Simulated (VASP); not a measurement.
# MnS: single point with PBE0

The system is MnS.

```
CELL_PARAMETERS angstrom
3.99984 0.00000 0.00000
-1.99992 3.46396 0.00000
0.00000 0.00000 6.35556
ATOMIC_POSITIONS crystal
Mn 0.33333 0.66667 0.00700
Mn 0.66667 0.33333 0.50700
S 0.33333 0.66667 0.37800
S 0.66667 0.33333 0.87800
```

| Property | Result |
| --- | --- |
| Program | VASP 6.6.1 |
| Task | single point |
| Functional | PBE0 |
| Potentials or basis | VASP PAW PBE potentials, release 64 (Mn_pv, S) |
| Cutoff | 520 eV |
| k mesh | 4 × 4 × 2 |
| Occupations | gaussian, width 0.05 eV |
| Spin | collinear spin, antiferromagnetic start |
| Starting moments | [5.0, -5.0, 0.0, 0.0] μB |
| Dipole correction | no |
| Grid for exact exchange (PRECFOCK) | Normal |
| Further INCAR settings | ALGO = Normal; EDIFF = 1e-07; NBANDS = 31 |
| Share of exact exchange | 0.25 |

```
Pressure                                              : 1.3 GPa
Largest force                                         : 0.282 eV/Å
Band gap on the k mesh                                : 4.04 eV
Net moment                                            : 0.00 μB per cell
Site moments                                          : Mn +4.46, -4.46; S -0.02, +0.02 μB
Valence electrons inside the program's atomic spheres : Mn 11.35; S 3.80
```

Forces in eV/Å, atoms in the order of the input:
```
Mn   0.000  0.000 -0.282
Mn   0.000  0.000 -0.282
S    0.000  0.000  0.282
S    0.000  0.000  0.282
```

Stress tensor (GPa, compression positive):
```
0.41 0.00 0.00
0.00 0.41 0.00
0.00 0.00 3.01
```

Levels at points of the mesh, in eV from the valence-band top:
Spin up:
```
           k point  band 16  band 17  band 18  band 19  band 20  band 21  band 22  band 23
(0.00, 0.00, 0.00)    -2.18    -0.70     0.00     0.00     4.04     5.06     5.06     5.51
(0.50, 0.00, 0.00)    -2.79    -2.52    -1.77    -1.02     4.20     4.86     5.33     5.39
(0.00, 0.00, 0.50)    -2.11    -1.26    -0.02    -0.02     5.18     5.18     5.28     5.68
(0.50, 0.00, 0.50)    -2.39    -2.31    -1.15    -1.00     4.25     4.75     5.13     5.48
```
Spin down:
| k point | band 15 | band 16 | band 17 | band 18 | band 19 | band 20 | band 21 | band 22 | band 23 | band 24 |
| --- | --- | --- | --- | --- | --- | --- | --- | --- | --- | --- |
| (0.00, 0.00, 0.00) | -2.18 | -2.18 | -0.70 | 0.00 | 0.00 | 4.04 | 5.06 | 5.06 | 5.51 | 6.71 |
| (0.50, 0.00, 0.00) | -3.02 | -2.79 | -2.52 | -1.77 | -1.02 | 4.20 | 4.87 | 5.33 | 5.39 | 5.81 |
| (0.00, 0.00, 0.50) | -2.11 | -2.11 | -1.26 | -0.02 | -0.02 | 5.18 | 5.18 | 5.28 | 5.68 | 6.37 |
| (0.50, 0.00, 0.50) | -3.15 | -2.39 | -2.31 | -1.15 | -1.00 | 4.25 | 4.75 | 5.13 | 5.48 | 5.69 |

Run time: 29 min on 2 MPI ranks on Intel(R) Xeon(R) Platinum 8259CL CPU @ 2.50GHz (Skylake/Cascade Lake), on a shared host, peak memory 0.27 GiB a rank.

Caveat: the k points lie up to 0.49 Å⁻¹ apart; the antiferromagnetic order is the one typed at the start, and another may lie lower; the PAW data sets were made with another functional, which shifts forces and pressure a little. A k mesh can miss the band edges.
